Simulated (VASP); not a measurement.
# Ta (C2/c) in VASP: single point with PBE

Aim: the single point of Ta with PBE.

All numbers are computed with VASP 6.6.1; they aren't measurements. Logs are shortened: lines on timing, memory, paths and dates and some standing lists are left out, and cuts for length are marked.

**1. The cell of the first run**

The structure is monoclinic, space group C2/c (No. 15). Conventional cell: a = 2.874 Å, b = 18.774 Å, c = 2.874 Å, α = 90.00°, β = 109.47°, γ = 90.00°. Ta (site symmetry 2) has 14 Ta at 2.75 to 3.62 Å within 3.7 Å. Ta (site symmetry 2) has 14 Ta at 2.87 to 3.32 Å within 3.8 Å.

**2. Single point, PBE (the part above a cut slid along it)**

File INCAR:

```
SYSTEM = Ta
  PREC = Accurate
  ENCUT = 500
  EDIFF = 1E-6
  ISMEAR = 0
  SIGMA = 0.15
  LREAL = .False.
  LASPH = .True.
  NELM = 120
  ALGO = Normal
  ISIF = 2
  LWAVE = .False.
  LCHARG = .False.
  GGA = PE
  NBANDS = 30
  ISYM = 0
  GGA_COMPAT = .False.
  KPAR = 4
```

File KPOINTS:

```
Automatic mesh
0
Gamma
  22 22 7
  0 0 0
```

File POSCAR:

```
Ta
1.0
   -1.6593948201      1.6593948201     -1.6593948201
   -1.6593948201     -1.6593948201      1.6593948201
   -0.8296974100      7.4672766904      5.8078818702
Ta
4
Direct
   -0.4375000000      0.0000000000      0.8750000000
    0.4375000000      0.5000000000      0.1250000000
   -0.1875000000      0.0000000000      0.3750000000
    0.1875000000      0.5000000000      0.6250000000
```

Potentials or basis: VASP PAW PBE potentials, release 64 (Ta_pv).

Launch:

```
cat potpaw_PBE.64/Ta_pv/POTCAR > POTCAR
mpirun -np 4 vasp_std > vasp.out
```

OUTCAR:

```text
SYSTEM = Ta
   PREC = Accurate
   ENCUT = 500
   EDIFF = 1E-6
   ISMEAR = 0
   LREAL = .False.
   LASPH = .True.
   NELM = 120
   ISIF = 2
   GGA = PE
   ISYM = 0

 ion  position               nearest neighbor table
   1  0.562  0.000  0.875-   2 2.75   2 2.75   4 2.87   4 2.87   4 3.32   4 3.32
   2  0.438  0.500  0.125-   1 2.75   1 2.75   3 2.87   3 2.87   3 3.32   3 3.32
   3  0.812  0.000  0.375-   4 2.87   2 2.87   2 2.87   4 2.87   4 3.32   2 3.32   2 3.32   4 3.32

   4  0.188  0.500  0.625-   1 2.87   3 2.87   3 2.87   1 2.87   1 3.32   3 3.32   1 3.32   3 3.32

IMPORTANT INFORMATION: All symmetrisations will be switched off!
NOSYMM: (Re-)initialisation of all symmetry stuff for point group C_1.

----------------------------------------------------------------------------------------

                                     Primitive cell

  volume of cell :      73.1087

  direct lattice vectors                    reciprocal lattice vectors
    -1.659394820  1.659394820 -1.659394820    -0.301314668  0.112993001 -0.188321668
    -1.659394820 -1.659394820  1.659394820    -0.301314668 -0.150657334  0.150657334
    -0.829697410  7.467276690  5.807881870     0.000000000  0.075328667  0.075328667

  length of vectors
     2.874156138  2.874156138  9.496320908     0.372857879  0.369033595  0.106530823

  position of ions in fractional coordinates (direct lattice)
     0.562500000  1.000000000  0.875000000
     0.437500000  0.500000000  0.125000000
     0.812500000  1.000000000  0.375000000
     0.187500000  0.500000000  0.625000000

  ion indices of the primitive-cell ions
   primitive index   ion index
                 1           1
                 2           2
                 3           3
                 4           4

----------------------------------------------------------------------------------------

 KPOINTS: Automatic mesh

Automatic generation of k-mesh.
 Grid dimensions read from file:
 generate k-points for:   22   22    7

 Generating k-lattice:

  Cartesian coordinates                     Fractional coordinates (reciprocal lattice)
    -0.013696121  0.005136045 -0.008560076     0.045454545  0.000000000  0.000000000
    -0.013696121 -0.006848061  0.006848061     0.000000000  0.045454545 -0.000000000
     0.000000000  0.010761238  0.010761238     0.000000000  0.000000000  0.142857143

  Length of vectors
     0.016948085  0.016774254  0.015218689

  Shift w.r.t. Gamma in fractional coordinates (k-lattice)
     0.000000000  0.000000000  0.000000000

 -----------------------------------------------------------------------------
|                                                                             |
|           W    W    AA    RRRRR   N    N  II  N    N   GGGG   !!!           |
|           W    W   A  A   R    R  NN   N  II  NN   N  G    G  !!!           |
|           W    W  A    A  R    R  N N  N  II  N N  N  G       !!!           |
|           W WW W  AAAAAA  RRRRR   N  N N  II  N  N N  G  GGG   !            |
|           WW  WW  A    A  R   R   N   NN  II  N   NN  G    G                |
|           W    W  A    A  R    R  N    N  II  N    N   GGGG   !!!           |
|                                                                             |
|     Your reciprocal lattice and k-lattice belong to different lattice       |
|     classes:                                                                |
|                                                                             |
|        The reciprocal lattice is base-centered monoclinic,                  |
|        whereas your k-lattice is triclinic.                                 |
|                                                                             |
|     Results are often still useful ...                                      |
|                                                                             |
 -----------------------------------------------------------------------------

 WARNING: IBZKPT: internal override: KBLOWUP is changed to .FALSE.
      ... skipping the blow-up phase ...

 Subroutine IBZKPT returns following result:
 ===========================================

 Found   1696 irreducible k-points:

 Following reciprocal coordinates:
            Coordinates               Weight
  0.000000  0.000000  0.000000      1.000000
  0.045455 -0.000000  0.000000      2.000000
  0.090909 -0.000000  0.000000      2.000000
  0.136364  0.000000  0.000000      2.000000
  0.181818  0.000000  0.000000      2.000000
  0.227273  0.000000  0.000000      2.000000
[... 16 lines left out ...]
  0.454545  0.045455  0.000000      2.000000
  0.500000  0.045455  0.000000      2.000000
 [... further k-points ...]
   k-points           NKPTS =   1696   k-points in BZ     NKDIM =   1696   number of bands    NBANDS=     30
   number of dos      NEDOS =    301   number of ions     NIONS =      4
   total plane-waves  NPLWV =  40320
   dimension x,y,z NGX =    24 NGY =   24 NGZ =   70
   dimension x,y,z NGXF=    48 NGYF=   48 NGZF=  140
   ions per type =               4
   NGX,Y,Z   is equivalent  to a cutoff of  13.88, 13.88, 12.25 a.u.
   NGXF,Y,Z  is equivalent  to a cutoff of  27.76, 27.76, 24.51 a.u.
 SYSTEM =  Ta
   PREC   = accura    normal or accurate (medium, high low for compatibility)
   ISTART =      0    job   : 0-new  1-cont  2-samecut
   ICHARG =      2    charge: 1-file 2-atom 10-const
   ISPIN  =      1    spin polarized calculation?
   LNONCOLLINEAR =      F non collinear calculations
   LSORBIT =      F    spin-orbit coupling
   LASPH  =      T    aspherical Exc in radial PAW
   ENCUT  =  500.0 eV  36.75 Ry    6.06 a.u.   5.24  5.24 17.31*2*pi/ulx,y,z
   NELM   =    120;   NELMIN=  2; NELMDL= -5     # of ELM steps
   EDIFF  = 0.1E-05   stopping-criterion for ELM
   LREAL  =      F    real-space projection
   EDIFFG = 0.1E-04   stopping-criterion for IOM
   NSW    =      0    number of steps for IOM
   IBRION =     -1    ionic relax: 0-MD 1-quasi-New 2-CG
   NFREE  =      0    steps in history (QN), initial steepest desc. (CG)
   ISIF   =      2    stress and relaxation
   ISYM   =      0    0-nonsym 1-usesym 2-fastsym
   POTIM  = 0.5000    time-step for ionic-motion
   TEBEG  =    0.0;   TEEND  =   0.0 temperature during run
   PSTRESS=    0.0 pullay stress
   NELECT =      44.0000    total number of electrons
   NUPDOWN=      -1.0000    fix difference up-down
   EMIN   =  10.00;   EMAX   =-10.00  energy-range for DOS
   EFERMI =   0.00;   METHOD = LEGACY
   ISMEAR =     0;   SIGMA  =   0.15  broadening in eV -4-tet -1-fermi 0-gaus
   EFERMI_NEDOS =   21; number of points for ismear=-14 and -15
   IALGO  =     38    algorithm
   IMIX   =      4    mixing-type and parameters
     AMIX     =   0.40;   BMIX     =  1.00
     AMIX_MAG =   1.60;   BMIX_MAG =  1.00
  volume/ion in A,a.u.               =      18.28       123.34
  Fermi-wavevector in a.u.,A,eV,Ry     =   1.382195  2.611970 25.993429  1.910463
  Thomas-Fermi vector in A             =   2.506909
   LORBIT       =      0    0 simple, 1 ext, 2 COOP (PROOUT), +10 PAW based schemes
   GGA     = PE    functional components
   LHFCALC =     F    Hartree Fock is set to
   AEXX    =    0.0000 exact exchange contribution
   IVDW    =     0    specifies the selected vdW correction
   LEPSILON=     F    determine dielectric tensor
   LRPA    =     F    only Hartree local field effects (RPA)
 non-spin polarized calculation
 Gauss-broadening in eV      SIGMA  =   0.15
  energy-cutoff  :      500.00
  volume of cell :       73.11
 maximum number of plane-waves:      1878
 NGX is ok and might be reduce to    24

 number of electron      44.0000000 magnetization

 Free energy of the ion-electron system (eV)
  ---------------------------------------------------
  ext. energy  EPLUGINS =         0.00000000
  ---------------------------------------------------
  free energy    TOTEN  =       -46.85378124 eV

  energy without entropy =      -46.79525038  energy(sigma->0) =      -46.82451581

 E-fermi :   5.4696     XC(G=0): -12.5309

 val. band max:        5.4695158206   @ k =   0.1364   0.5000   0.4286
 cond. band min:       5.4699518045   @ k =   0.0455   0.0000   0.2857
 fundamental gap:      0.0004359839
 Fermi energy:         5.4696193733

 k-point     1 :       0.0000    0.0000    0.0000
  band No.  band energies     occupation
      1     -28.9675      2.00000
      2     -28.3865      2.00000
      3     -28.2879      2.00000
      4     -28.0838      2.00000
      5     -28.0153      2.00000
      6     -27.9248      2.00000
[... 22 lines left out ...]
     29       9.0766      0.00000
     30       9.1119      0.00000

 k-point     2 :       0.0455   -0.0000    0.0000
  band No.  band energies     occupation
      1     -28.9618      2.00000
      2     -28.3946      2.00000
      3     -28.2870      2.00000
      4     -28.0880      2.00000
      5     -28.0227      2.00000
      6     -27.9259      2.00000
[... 22 lines left out ...]
     29       9.0294      0.00000
     30       9.0911      0.00000

 k-point     3 :       0.0909   -0.0000    0.0000
  band No.  band energies     occupation
      1     -28.9452      2.00000
      2     -28.4162      2.00000
      3     -28.2895      2.00000
      4     -28.1023      2.00000
      5     -28.0459      2.00000
      6     -27.9305      2.00000
[... 22 lines left out ...]
     29       8.9203      0.00000
     30       9.0516      0.00000

 k-point     4 :       0.1364    0.0000    0.0000
  band No.  band energies     occupation
      1     -28.9190      2.00000
      2     -28.4475      2.00000
      3     -28.3059      2.00000
      4     -28.1340      2.00000
      5     -28.0844      2.00000
      6     -27.9428      2.00000
[... 616 lines left out ...]
     29       9.9857      0.00000
     30      10.1423      0.00000

 k-point    23 :       0.4545    0.0455    0.0000
  band No.  band energies     occupation
      1     -28.8537      2.00000
      2     -28.8319      2.00000
      3     -28.7035      2.00000
      4     -28.6658      2.00000
      5     -28.4999      2.00000
      6     -28.1570      2.00000
[... 22 lines left out ...]
     29      10.0425      0.00000
     30      10.1985      0.00000

 k-point    24 :       0.5000    0.0455    0.0000
  band No.  band energies     occupation
      1     -28.8575      2.00000
      2     -28.8415      2.00000
      3     -28.7127      2.00000
      4     -28.6753      2.00000
      5     -28.5076      2.00000
      6     -28.1539      2.00000
[... 22 lines left out ...]
     29      10.0505      0.00000
     30      10.2024      0.00000

 [... further k-points ...]

------------------------ aborting loop because EDIFF is reached ----------------------------------------

  FORCE on cell =-STRESS in cart. coord.  units (eV):
  Direction    XX          YY          ZZ          XY          YZ          ZX
  --------------------------------------------------------------------------------------
  -------------------------------------------------------------------------------------
  Total       -0.9193099      2.2038301      2.2048987      0.5401190      0.3508781     -0.5406061
  in kB      -20.1466744     48.2969283     48.3203469     11.8367056      7.6894933    -11.8473802
  external PRESSURE =      25.4902003 kB  Pullay stress =       0.0000000 kB

 VOLUME and BASIS-vectors are now :
 -----------------------------------------------------------------------------
  energy-cutoff  :      500.00
  volume of cell :       73.11
      direct lattice vectors                 reciprocal lattice vectors
    -1.659394820  1.659394820 -1.659394820    -0.301314668  0.112993001 -0.188321668
    -1.659394820 -1.659394820  1.659394820    -0.301314668 -0.150657334  0.150657334
    -0.829697410  7.467276690  5.807881870     0.000000000  0.075328667  0.075328667

 POSITION                                       TOTAL-FORCE (eV/Angst)
 -----------------------------------------------------------------------------------
     -1.65939      7.46728      4.14849        -0.000165     -0.619090     -0.619159
     -1.65939      0.82970      0.82970         0.000165      0.619675      0.619743
     -1.65939      4.14849      0.82970        -0.000187      0.145339      0.145309
     -1.65939      4.14849      4.14849         0.000187     -0.145924     -0.145894
 -----------------------------------------------------------------------------------
    total drift:                               -0.000000      0.000026      0.000027

  FREE ENERGIE OF THE ION-ELECTRON SYSTEM (eV)
  ---------------------------------------------------
  free  energy   TOTEN  =       -46.8537812398 eV

  energy  without entropy=      -46.7952503781  energy(sigma->0) =      -46.82451581
```

It took 20 min on 4 MPI ranks of Oxide Virtual Turin-like, shared host; peak memory 2.2 GiB.

What came out:

- Free energy: -46.8538 eV
- Pressure: 2.5 GPa
- Largest force: 0.876 eV/Å
- Band gap on the k mesh: zero (bands 22 and 23 overlap by 1.13 eV)

Forces in eV/Å, atoms in the order of the input:
```
Ta   0.000 -0.619 -0.619
Ta   0.000  0.620  0.620
Ta   0.000  0.145  0.145
Ta   0.000 -0.146 -0.146
```

Caveat: the cell differs from its parent crystal (the part above a cut slid along it); the stress differs along the axes, from -2 to 5 GPa; spin-orbit coupling is left out, which moves the levels of the heavy elements.
